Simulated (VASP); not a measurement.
Runs of VASP 6.6.1 on Re. The structure is that of space group P6_3/mmc (No. 194), or close to it. The cells are those of the table. 

| task | level | potentials or basis | cell | k mesh | cutoff (eV) | smearing | grid for exact exchange (PRECFOCK) | share of exact exchange | gap on the mesh (eV) | pressure (GPa) |
| --- | --- | --- | --- | --- | --- | --- | --- | --- | --- | --- |
| single point | PBE | VASP PAW PBE potentials, release 64 (Re) | a = 2.761, b = 2.761, c = 4.458 Å, angles 90.0, 90.0, 120.0°, 2 atoms | 11 × 11 × 6 | 600 | gaussian 0.012 eV | - | - | none | 5.5 |
| relaxation of cell and atoms | LDA | VASP PAW LDA potentials, release 64 (Re) | relaxed from a = 2.761, b = 2.761, c = 4.458 Å, angles 90.0, 90.0, 120.0°, 2 atoms | 11 × 11 × 6 | 600 | fermi-dirac 0.05 eV | - | - | none | 0.0 |
| single point | PBE | VASP PAW PBE potentials, release 64 (Re) | a = 2.761, b = 2.761, c = 4.458 Å, angles 90.0, 90.0, 120.0°, 2 atoms | 11 × 11 × 6 | 600 | gaussian 0.022 eV | - | - | none | 5.5 |
| single point | PBE | VASP PAW PBE potentials, release 64 (Re) | a = 2.761, b = 2.761, c = 4.458 Å, angles 90.0, 90.0, 120.0°, 2 atoms | 11 × 11 × 6 | 520 | gaussian 0.028 eV | - | - | none | 5.4 |
| single point | PBEsol+D3(BJ) | VASP PAW PBE potentials, release 64 (Re) | a = 2.732, b = 2.732, c = 4.414 Å, angles 90.0, 90.0, 120.0°, 2 atoms | 11 × 11 × 6 | 520 | fermi-dirac 0.05 eV | - | - | none | 0.2 |
| single point | PBE | VASP PAW PBE potentials, release 64 (Re) | a = 2.761, b = 2.761, c = 4.458 Å, angles 90.0, 90.0, 120.0°, 2 atoms | 11 × 11 × 6 | 600 | gaussian 0.013 eV | - | - | none | 5.5 |
| single point | BHLYP | VASP PAW PBE potentials, release 64 (Re) | a = 2.761, b = 2.761, c = 4.458 Å, angles 90.0, 90.0, 120.0°, 2 atoms | 6 × 6 × 3 | 520 | fermi-dirac 0.05 eV | Normal | 0.5 | none | -9.2 |
| single point | BHLYP | VASP PAW PBE potentials, release 64 (Re) | a = 2.723, b = 2.723, c = 4.398 Å, angles 90.0, 90.0, 120.0°, 2 atoms | 6 × 6 × 3 | 520 | fermi-dirac 0.05 eV | Normal | 0.5 | none | (a) |
| single point | BHLYP | VASP PAW PBE potentials, release 64 (Re) | a = 2.779, b = 2.779, c = 4.488 Å, angles 90.0, 90.0, 120.0°, 2 atoms | 6 × 6 × 3 | 520 | fermi-dirac 0.05 eV | Normal | 0.5 | none | -16.7 |
| single point | PBE | VASP PAW PBE potentials, release 64 (Re) | a = 2.775, b = 2.775, c = 4.485 Å, angles 90.0, 90.0, 120.0°, 2 atoms | 11 × 11 × 6 | 520 | fermi-dirac 0.05 eV | - | - | none | -0.7 |
| single point | LDA | VASP PAW LDA potentials, release 64 (Re) | a = 2.737, b = 2.737, c = 4.417 Å, angles 90.0, 90.0, 120.0°, 2 atoms | 11 × 11 × 6 | 520 | fermi-dirac 0.05 eV | - | - | none | (b) |

Alike in all rows: no spin polarisation.

Estimate the missing entries.

(a) 8.5; (b) 1.5.

Caveats: some runs use coarse meshes; spin-orbit coupling is left out, which moves the levels of the heavy elements; the cell stands under pressure (at least some runs); the PAW data sets were made with another functional, which shifts forces and pressure a little (at least some runs).

A k mesh can miss the band edges, and the runs leave out spin-orbit coupling on Re.

A gap of «none» marks levels without a gap at the run's occupations.

Wall-clock times with 2 atoms in the input: LDA single point, 17 s; PBEsol+D3(BJ) single point, 20 s; PBE single point (5 runs), 23 to 27 s each; LDA cell relaxation, 80 s; BHLYP single point (3 runs), 14 to 18 min each. They ran on one MPI rank of various AMD EPYC and Intel Xeon processors. Launch command: `mpirun -np 1 vasp_std > vasp.out`. This isn't a like-for-like benchmark. The hosts were shared with other jobs, which can slow a run.
